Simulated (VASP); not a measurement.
BiB:

```
B Bi
1.0
     3.49747    0.00000    0.00000
    -1.74873    3.02890    0.00000
     0.00000    0.00000    5.70087
B Bi
2 2
Direct
  0.00000 0.00000 0.00000
  0.00000 0.00000 0.50000
  0.33333 0.66667 0.25000
  0.66667 0.33333 0.75000
```

| Item | Value |
| --- | --- |
| Program | VASP 6.6.1 |
| Task | relaxation of cell and atoms |
| Functional | PBE |
| Potentials or basis | VASP PAW PBE potentials, release 64 (B, Bi_d) |
| Cutoff | 600 eV |
| k mesh | 12 × 12 × 4 |
| Occupations | fermi-dirac, width 0.02 eV |
| Spin | no spin polarisation |

At the start: pressure 28.0 GPa; volume 15.10 Å³/atom.

Problem. Where does the relaxation end?

Solution. Over 10 steps the energy falls by 266.1 meV/atom and the volume is 18.90 Å³/atom (+25.2 %); space group P6_3/mmc (No. 194, to 0.1 Å) before and after.

The path:
| step | energy change (eV) | largest force (eV/Å) | pressure (GPa) | volume (Å³) |
| --- | --- | --- | --- | --- |
| 1 | 0.0000 | 0.0000 | 28.01 | 60.39 |
| 2 | -0.7326 | 0.0000 | -7.98 | 86.52 |
| 3 | -1.0538 | 0.0000 | 0.24 | 75.10 |
| 4 | -1.0538 | 0.0000 | -0.09 | 75.42 |
| 5 | -1.0585 | 0.0000 | -0.11 | 75.52 |
| 6 | -1.0636 | 0.0000 | -0.14 | 75.78 |
| 7 | -1.0644 | 0.0000 | -0.12 | 75.69 |
| 8 | -1.0645 | 0.0000 | -0.13 | 75.72 |
| 9 | -1.0646 | 0.0000 | 0.10 | 75.49 |
| 10 | -1.0646 | 0.0000 | 0.00 | 75.59 |

Final structure:
```yaml
crystal:
  lattice:
    - [3.79344, 0.00000, 0.00000]
    - [-1.89672, 3.28521, 0.00000]
    - [0.00000, 0.00000, 6.06543]
  atoms:
    - { symbol: B, position: [0.00000, 0.00000, 0.00000] }
    - { symbol: B, position: [0.00000, 0.00000, 0.50000] }
    - { symbol: Bi, position: [0.33333, 0.66667, 0.25000] }
    - { symbol: Bi, position: [0.66667, 0.33333, 0.75000] }
```

Caveat: the volume moved by over 15 % at a fixed basis, so the end points are rough.

Run time: the PBE cell relaxation behind this (4 atoms in its input) took 11 min of wall time on one MPI rank of Intel Xeon 6975P-C (Granite Rapids). Command: `mpirun -np 1 vasp_std > vasp.out`. The host was shared with other jobs, which can slow a run.
